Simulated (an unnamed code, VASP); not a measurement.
# Sn in VASP and in the unnamed code

```
Sn
1.0
     0.00000    3.23808    3.23808
     3.23808    0.00000    3.23808
     3.23808    3.23808    0.00000
Sn
2
Direct
  0.50000 0.50000 0.50000
  0.75000 0.75000 0.75000
```

Alike in both runs: task single point; functional LDA; k mesh 9 × 9 × 9; occupations fermi-dirac, width 0.6 eV; no spin polarisation.

|  | VASP | unnamed code |
| --- | --- | --- |
| version | VASP 6.6.1 | unnamed code |
| potentials or method | VASP PAW LDA potentials, release 64 (Sn_d), cutoff 520 eV | plane waves (420 eV) with PAW, scalar-relativistic |
| valence electrons in the cell | 28 | 28 |

|  | VASP | unnamed code | unnamed code less VASP |
| --- | --- | --- | --- |
| pressure (GPa) | 1.5 | 1.5 | +0.01 |

LDA's correlation is that of Perdew and Zunger in VASP and of Perdew and Wang (1992) in the unnamed code.

Cost of the runs:

|  | VASP | unnamed code |
| --- | --- | --- |
| wall time | not given | 0.79 s |
| run on | 1 core | 2 threads |
| processor | Intel Xeon Platinum 8488C (Sapphire Rapids) | Intel Xeon 6975P-C (Granite Rapids) |
| launch command | `mpirun -np 1 vasp_std > vasp.out` | `dft run input.yaml --threads 2 --pin off --max-ram 5120MiB --backend cpu --events-out ev --progress --plain --runs-dir out` |

Each run was timed once on a host shared with other jobs, which can slow it. A run may also have computed things that aren't shown. The unnamed code was a development build.
